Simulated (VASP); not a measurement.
# Co (P6_3/mmc) in VASP: further runs

Co is run at these levels: PBE; tasks: single point.

All numbers are computed with VASP 6.6.1; they aren't measurements. Logs are shortened: lines on timing, memory, paths and dates and some standing lists are left out, and cuts for length are marked.

### Step 1. The cell of the first run

It takes space group P6_3/mmc (No. 194, hexagonal). The conventional cell has a = 2.391 Å, b = 2.391 Å, c = 3.852 Å, α = 90.00°, β = 90.00°, γ = 120.00°. Co (site symmetry -6m2) has 12 Co at 2.37 to 2.39 Å within 3.1 Å.

### Step 2. Single point, PBE (volume scaled by 0.92)

INCAR reads:

```
SYSTEM = Co
ALGO     = Normal         ! electronic algorithm
EDIFF    = 1E-6           ! SCF threshold, eV
ENCUT    = 520            ! plane-wave cutoff, eV
GGA      = PE             ! functional
ISIF     = 2              ! what is computed and relaxed
ISMEAR   = -1             ! smearing method
LASPH    = .True.         ! aspherical terms in the spheres
LCHARG   = .False.        ! write CHGCAR
LREAL    = .False.        ! projectors in reciprocal space
LWAVE    = .False.        ! write WAVECAR
NBANDS   = 16             ! bands
NELM     = 60             ! most SCF steps
PREC     = Accurate       ! precision mode
SIGMA    = 0.1            ! smearing width, eV
```

KPOINTS reads:

```
k-points
0
Gamma
  24 24 13
  0 0 0
```

POSCAR reads:

```
Co
1.0
    2.3910064264      0.0000000000      0.0000000000
   -1.1955032132      2.0706723059      0.0000000000
    0.0000000000      0.0000000000      3.8521233274
Co
2
Direct
    0.3333333333      0.6666666667      0.2500000000
    0.6666666667      0.3333333333      0.7500000000
```

Potentials or basis: VASP PAW PBE potentials, release 64 (Co).

The run is started by

```
> cat potpaw_PBE.64/Co/POTCAR > POTCAR
> mpirun -np 1 vasp_std > vasp.out
```

OUTCAR:

```text
SYSTEM = Co
   EDIFF = 1E-6
   ENCUT = 520
   GGA = PE
   ISIF = 2
   ISMEAR = -1
   LASPH = .True.
   LREAL = .False.
   NELM = 60
   PREC = Accurate

 ion  position               nearest neighbor table
   1  0.333  0.667  0.250-   2 2.37   2 2.37   2 2.37   2 2.37   2 2.37   2 2.37
   2  0.667  0.333  0.750-   1 2.37   1 2.37   1 2.37   1 2.37   1 2.37   1 2.37

  LATTYP: Found a hexagonal cell.
 ALAT       =     2.3910064264
 C/A-ratio  =     1.6110886549

  Lattice vectors:

 A1 = (   2.3910064264,   0.0000000000,   0.0000000000)
 A2 = (  -1.1955032132,   2.0706723059,   0.0000000000)
 A3 = (   0.0000000000,   0.0000000000,   3.8521233274)

Analysis of symmetry for initial positions (statically):
=====================================================================
 Subroutine PRICEL returns:
 Original cell was already a primitive cell.

 Routine SETGRP: Setting up the symmetry group for a
 hexagonal supercell.

 Subroutine GETGRP returns: Found 24 space group operations
 (whereof 12 operations were pure point group operations)
 out of a pool of 24 trial point group operations.

The static configuration has the point symmetry D_3d.
 The point group associated with its full space group is D_6h.

Analysis of symmetry for dynamics (positions and initial velocities):
=====================================================================
 Subroutine PRICEL returns:
 Original cell was already a primitive cell.

 Routine SETGRP: Setting up the symmetry group for a
 hexagonal supercell.

 Subroutine GETGRP returns: Found 24 space group operations
 (whereof 12 operations were pure point group operations)
 out of a pool of 24 trial point group operations.

The dynamic configuration has the point symmetry D_3d.
 The point group associated with its full space group is D_6h.

 Subroutine INISYM returns: Found 24 space group operations
 (whereof 12 operations are pure point group operations),
 and found     1 'primitive' translations

----------------------------------------------------------------------------------------

                                     Primitive cell

  volume of cell :      19.0718

  direct lattice vectors                    reciprocal lattice vectors
     2.391006426  0.000000000  0.000000000     0.418233924  0.241467469  0.000000000
    -1.195503213  2.070672306  0.000000000     0.000000000  0.482934937  0.000000000
     0.000000000  0.000000000  3.852123327     0.000000000  0.000000000  0.259597088

  length of vectors
     2.391006426  2.391006426  3.852123327     0.482934937  0.482934937  0.259597088

  position of ions in fractional coordinates (direct lattice)
     0.333333333  0.666666667  0.250000000
     0.666666667  0.333333333  0.750000000

  ion indices of the primitive-cell ions
   primitive index   ion index
                 1           1
                 2           2

----------------------------------------------------------------------------------------

 KPOINTS: k-points

Automatic generation of k-mesh.
 Grid dimensions read from file:
 generate k-points for:   24   24   13

 Generating k-lattice:

  Cartesian coordinates                     Fractional coordinates (reciprocal lattice)
     0.017426413  0.010061145  0.000000000     0.041666667  0.000000000  0.000000000
     0.000000000  0.020122289  0.000000000     0.000000000  0.041666667  0.000000000
     0.000000000  0.000000000  0.019969007     0.000000000  0.000000000  0.076923077

  Length of vectors
     0.020122289  0.020122289  0.019969007

  Shift w.r.t. Gamma in fractional coordinates (k-lattice)
     0.000000000  0.000000000  0.000000000

 Subroutine IBZKPT returns following result:
 ===========================================

 Found    427 irreducible k-points:

 Following reciprocal coordinates:
            Coordinates               Weight
  0.000000  0.000000  0.000000      1.000000
  0.041667  0.000000  0.000000      6.000000
  0.083333  0.000000  0.000000      6.000000
  0.125000  0.000000  0.000000      6.000000
  0.166667  0.000000  0.000000      6.000000
  0.208333  0.000000  0.000000      6.000000
[... 16 lines left out ...]
  0.416667  0.041667  0.000000     12.000000
  0.458333  0.041667  0.000000     12.000000
 [... further k-points ...]
   k-points           NKPTS =    427   k-points in BZ     NKDIM =    427   number of bands    NBANDS=     16
   number of dos      NEDOS =    301   number of ions     NIONS =      2
   total plane-waves  NPLWV =   9720
   dimension x,y,z NGX =    18 NGY =   18 NGZ =   30
   dimension x,y,z NGXF=    36 NGYF=   36 NGZF=   60
   ions per type =               2
   NGX,Y,Z   is equivalent  to a cutoff of  12.52, 12.52, 12.95 a.u.
   NGXF,Y,Z  is equivalent  to a cutoff of  25.03, 25.03, 25.89 a.u.
 SYSTEM =  Co
   PREC   = accura    normal or accurate (medium, high low for compatibility)
   ISTART =      0    job   : 0-new  1-cont  2-samecut
   ICHARG =      2    charge: 1-file 2-atom 10-const
   ISPIN  =      1    spin polarized calculation?
   LNONCOLLINEAR =      F non collinear calculations
   LSORBIT =      F    spin-orbit coupling
   LASPH  =      T    aspherical Exc in radial PAW
   ENCUT  =  520.0 eV  38.22 Ry    6.18 a.u.   4.45  4.45  7.16*2*pi/ulx,y,z
   NELM   =     60;   NELMIN=  2; NELMDL= -5     # of ELM steps
   EDIFF  = 0.1E-05   stopping-criterion for ELM
   LREAL  =      F    real-space projection
   EDIFFG = 0.1E-04   stopping-criterion for IOM
   NSW    =      0    number of steps for IOM
   IBRION =     -1    ionic relax: 0-MD 1-quasi-New 2-CG
   NFREE  =      0    steps in history (QN), initial steepest desc. (CG)
   ISIF   =      2    stress and relaxation
   ISYM   =      2    0-nonsym 1-usesym 2-fastsym
   POTIM  = 0.5000    time-step for ionic-motion
   TEBEG  =    0.0;   TEEND  =   0.0 temperature during run
   PSTRESS=    0.0 pullay stress
   NELECT =      18.0000    total number of electrons
   NUPDOWN=      -1.0000    fix difference up-down
   EMIN   =  10.00;   EMAX   =-10.00  energy-range for DOS
   EFERMI =   0.00;   METHOD = LEGACY
   ISMEAR =    -1;   SIGMA  =   0.10  broadening in eV -4-tet -1-fermi 0-gaus
   EFERMI_NEDOS =   21; number of points for ismear=-14 and -15
   IALGO  =     38    algorithm
   IMIX   =      4    mixing-type and parameters
     AMIX     =   0.40;   BMIX     =  1.00
     AMIX_MAG =   1.60;   BMIX_MAG =  1.00
  volume/ion in A,a.u.               =       9.54        64.35
  Fermi-wavevector in a.u.,A,eV,Ry     =   1.605837  3.034593 35.085530  2.578714
  Thomas-Fermi vector in A             =   2.702120
   LORBIT       =      0    0 simple, 1 ext, 2 COOP (PROOUT), +10 PAW based schemes
   GGA     = PE    functional components
   LHFCALC =     F    Hartree Fock is set to
   AEXX    =    0.0000 exact exchange contribution
   IVDW    =     0    specifies the selected vdW correction
   LEPSILON=     F    determine dielectric tensor
   LRPA    =     F    only Hartree local field effects (RPA)
 non-spin polarized calculation
  energy-cutoff  :      520.00
  volume of cell :       19.07
 maximum number of plane-waves:       537
 NGX is ok and might be reduce to    18
   NGX =  9   NGY =  9   NGZ = 15

 number of electron      18.0000022 magnetization

 Free energy of the ion-electron system (eV)
  ---------------------------------------------------
  ext. energy  EPLUGINS =         0.00000000
  ---------------------------------------------------
  free energy    TOTEN  =       -13.62080683 eV

  energy without entropy =      -13.45949987  energy(sigma->0) =      -13.54015335

 E-fermi :  12.2283     XC(G=0): -14.2000

 val. band max:       12.2273159512   @ k =   0.3750   0.1250   0.0000
 cond. band min:      12.2294929540   @ k =   0.2083   0.2083   0.1538
 fundamental gap:      0.0021770028
 Fermi energy:        12.2283401168

 k-point     1 :       0.0000    0.0000    0.0000
  band No.  band energies     occupation
      1       2.5234      2.00000
      2       6.8238      2.00000
      3      10.0807      2.00000
      4      10.1000      2.00000
      5      10.1000      2.00000
      6      10.5169      2.00000
[... 8 lines left out ...]
     15      38.7058      0.00000
     16      39.0627      0.00000

 k-point     2 :       0.0417    0.0000    0.0000
  band No.  band energies     occupation
      1       2.5910      2.00000
      2       6.8683      2.00000
      3       9.9510      2.00000
      4      10.1359      2.00000
      5      10.2170      2.00000
      6      10.4972      2.00000
[... 8 lines left out ...]
     15      37.5565      0.00000
     16      38.2841      0.00000

 k-point     3 :       0.0833    0.0000    0.0000
  band No.  band energies     occupation
      1       2.7920      2.00000
      2       6.9968      2.00000
      3       9.7895      2.00000
      4      10.2419      2.00000
      5      10.3344      2.00000
      6      10.4525      2.00000
[... 8 lines left out ...]
     15      36.3856      0.00000
     16      36.9043      0.00000

 k-point     4 :       0.1250    0.0000    0.0000
  band No.  band energies     occupation
      1       3.1207      2.00000
      2       7.1935      2.00000
      3       9.6061      2.00000
      4      10.1560      2.00000
      5      10.3204      2.00000
      6      10.4138      2.00000
[... 8 lines left out ...]
     15      35.5567      0.00000
     16      35.7617      0.00000
[... 324 lines left out ...]
 k-point    22 :       0.3750    0.0417    0.0000
  band No.  band energies     occupation
      1       6.8119      2.00000
      2       7.5733      2.00000
      3       7.8303      2.00000
      4       9.3616      2.00000
      5       9.9384      2.00000
      6      10.2287      2.00000
[... 8 lines left out ...]
     15      28.5479      0.00000
     16      28.6631      0.00000

 k-point    23 :       0.4167    0.0417    0.0000
  band No.  band energies     occupation
      1       7.1067      2.00000
      2       7.4668      2.00000
      3       7.7061      2.00000
      4       9.5502      2.00000
      5       9.8912      2.00000
      6      10.1629      2.00000
[... 8 lines left out ...]
     15      27.4524      0.00000
     16      28.0716      0.00000

 k-point    24 :       0.4583    0.0417    0.0000
  band No.  band energies     occupation
      1       7.2722      2.00000
      2       7.3760      2.00000
      3       7.6439      2.00000
      4       9.6810      2.00000
      5       9.8679      2.00000
      6      10.1283      2.00000
[... 8 lines left out ...]
     15      26.5991      0.00000
     16      27.7383      0.00000

 [... further k-points ...]
[... 5 lines left out ...]
  --------------------------------------------------------------------------------------
  -------------------------------------------------------------------------------------
  Total        2.8804137      2.8804137      2.9376578      0.0000000      0.0000000      0.0000000
  in kB      241.9764745    241.9764745    246.7854155      0.0000000      0.0000000      0.0000000
  external PRESSURE =     243.5794548 kB  Pullay stress =       0.0000000 kB

 VOLUME and BASIS-vectors are now :
 -----------------------------------------------------------------------------
  energy-cutoff  :      520.00
  volume of cell :       19.07
      direct lattice vectors                 reciprocal lattice vectors
     2.391006426  0.000000000  0.000000000     0.418233924  0.241467469  0.000000000
    -1.195503213  2.070672306  0.000000000     0.000000000  0.482934937  0.000000000
     0.000000000  0.000000000  3.852123327     0.000000000  0.000000000  0.259597088

 POSITION                                       TOTAL-FORCE (eV/Angst)
 -----------------------------------------------------------------------------------
     -0.00000      1.38045      0.96303        -0.000000     -0.000000      0.000000
      1.19550      0.69022      2.88909         0.000000      0.000000      0.000000
 -----------------------------------------------------------------------------------
    total drift:                               -0.000000      0.000000     -0.000000

  FREE ENERGIE OF THE ION-ELECTRON SYSTEM (eV)
  ---------------------------------------------------
  free  energy   TOTEN  =       -13.6208068254 eV

  energy  without entropy=      -13.4594998694  energy(sigma->0) =      -13.54015335
```

It took 40 s on 1 thread of Intel Xeon 6975P-C (Granite Rapids), shared host; peak memory 0.21 GiB.

What came out:

```
Free energy            : -13.6208 eV
Pressure               : 24.4 GPa
Band gap on the k mesh : zero (band 9 reaches 12.65 eV, above the bottom of band 10 at 10.91 eV)
```

Stress tensor (GPa, compression positive):
```
24.20  0.00  0.00
 0.00 24.20  0.00
 0.00  0.00 24.68
```

Levels at points of the mesh, in eV from the Fermi level:
```csv
k point,band 7,band 8,band 9,band 10,band 11,band 12
"(0.00, 0.00, 0.00)",-1.71,-1.29,-1.29,-0.13,0.12,0.12
"(0.50, 0.00, 0.00)",-1.66,0.29,0.42,0.48,2.16,4.39
```

Caveat: the run has no spin polarisation. Spin polarisation is off, so any magnetic state and its effect on volume and gap are missing.

### Step 3. Single point, PBE (volume scaled by 0.96)

INCAR reads:

```
SYSTEM = Co
ALGO = Normal
EDIFF = 1E-6
ENCUT = 520
GGA = PE
ISIF = 2
ISMEAR = -1
LASPH = .TRUE.
LCHARG = .FALSE.
LREAL = .FALSE.
LWAVE = .FALSE.
NBANDS = 16
NELM = 60
PREC = Accurate
SIGMA = 0.1
```

KPOINTS reads:

```
k-points
0
G
  24 24 13
  0 0 0
```

POSCAR reads:

```
Co
1.0
    2.4251682766      0.0000000000      0.0000000000
   -1.2125841383      2.1002573360      0.0000000000
    0.0000000000      0.0000000000      3.9071610966
Co
2
Direct
    0.3333333333      0.6666666667      0.2500000000
    0.6666666667      0.3333333333      0.7500000000
```

Potentials or basis: VASP PAW PBE potentials, release 64 (Co).

The run is started by

```
> cat potpaw_PBE.64/Co/POTCAR > POTCAR
> mpirun -np 1 vasp_std > vasp.out
```

Run time: 40 s. Hardware: 1 thread of Intel Xeon 6975P-C (Granite Rapids), shared host; peak memory 0.22 GiB.

The run converged. Its results:

```
Free energy            : -13.7075 eV
Pressure               : 10.5 GPa
Band gap on the k mesh : zero (band 9 reaches 11.91 eV, above the bottom of band 10 at 10.28 eV)
```

Stress tensor (GPa, compression positive):
```
10.42  0.00  0.00
 0.00 10.42  0.00
 0.00  0.00 10.58
```

Levels at points of the mesh, in eV from the Fermi level:
```
           k point  band 5  band 6  band 7  band 8  band 9  band 10  band 11  band 12  band 13  band 14
(0.00, 0.00, 0.00)   -1.99   -1.60   -1.60   -1.21   -1.21    -0.08     0.11     0.11     7.66    22.56
(0.50, 0.00, 0.00)   -2.20   -1.97   -1.55    0.27    0.40     0.45     2.07     4.19    10.63    11.39
```

Caveat: the run has no spin polarisation. Spin polarisation is off, so any magnetic state and its effect on volume and gap are missing.

(Continued in part 2 of 2.)
